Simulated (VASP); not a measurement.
Wanted: the native input for a VASP 6.6.1 run.

* Task: single point
* Functional: PBE
* Potentials or basis: VASP PAW PBE potentials, release 64 (K_sv)
* Cutoff: 400 eV
* k mesh: 1 × 1 × 1
* Occupations: gaussian, width 0.005 eV
* Spin: collinear spin
* Starting moments: [1.0] μB
* Dipole correction: no
* Further INCAR settings: ALGO = Normal; EDIFF = 1e-06; NBANDS = 14; ISYM = 0; NELMDL = -8

The structure of K lies in POSCAR:

```
K
1.0
   15.0000000000      0.0000000000      0.0000000000
    0.0000000000     15.5000000000      0.0000000000
    0.0000000000      0.0000000000     16.0000000000
K
1
Direct
    0.5000000000      0.5000000000      0.5000000000
```

The input as run:

INCAR

```
ALGO     = Normal         # electronic algorithm
EDIFF    = 1E-6           # SCF threshold, eV
ENCUT    = 400            # plane-wave cutoff, eV
GGA      = PE             # functional
GGA_COMPAT= False        
ISIF     = 2              # what is computed and relaxed
ISMEAR   = 0              # smearing method
ISPIN    = 2              # spin polarisation
ISYM     = 0            
LASPH    = True           # aspherical terms in the spheres
LCHARG   = False          # write CHGCAR
LORBIT   = 11             # projections on sites
LREAL    = False          # projectors in reciprocal space
LWAVE    = False          # write WAVECAR
MAGMOM   = 1              # initial moments
NBANDS   = 14             # bands
NELM     = 200            # most SCF steps
NELMDL   = -8           
PREC     = Accurate       # precision mode
SIGMA    = 0.005          # smearing width, eV
```

KPOINTS

```
k-points
0
Gamma
  1 1 1
```

Potentials or basis: VASP PAW PBE potentials, release 64 (K_sv).

Run with:

```console
$ cat potpaw_PBE.64/K_sv/POTCAR > POTCAR
$ mpirun -np 1 vasp_gam > vasp.out
```

Results of the run:

* Gap between the frontier levels: 1.02 eV
* Net moment: 1.00 μB per cell
* Site moments: K +0.04 μB
* Valence electrons inside the program's atomic spheres: K 7.52

It took 9.9 min on 1 thread of Intel(R) Xeon(R) Processor (Emerald Rapids), with other jobs on the host, peak memory 2.4 GiB.
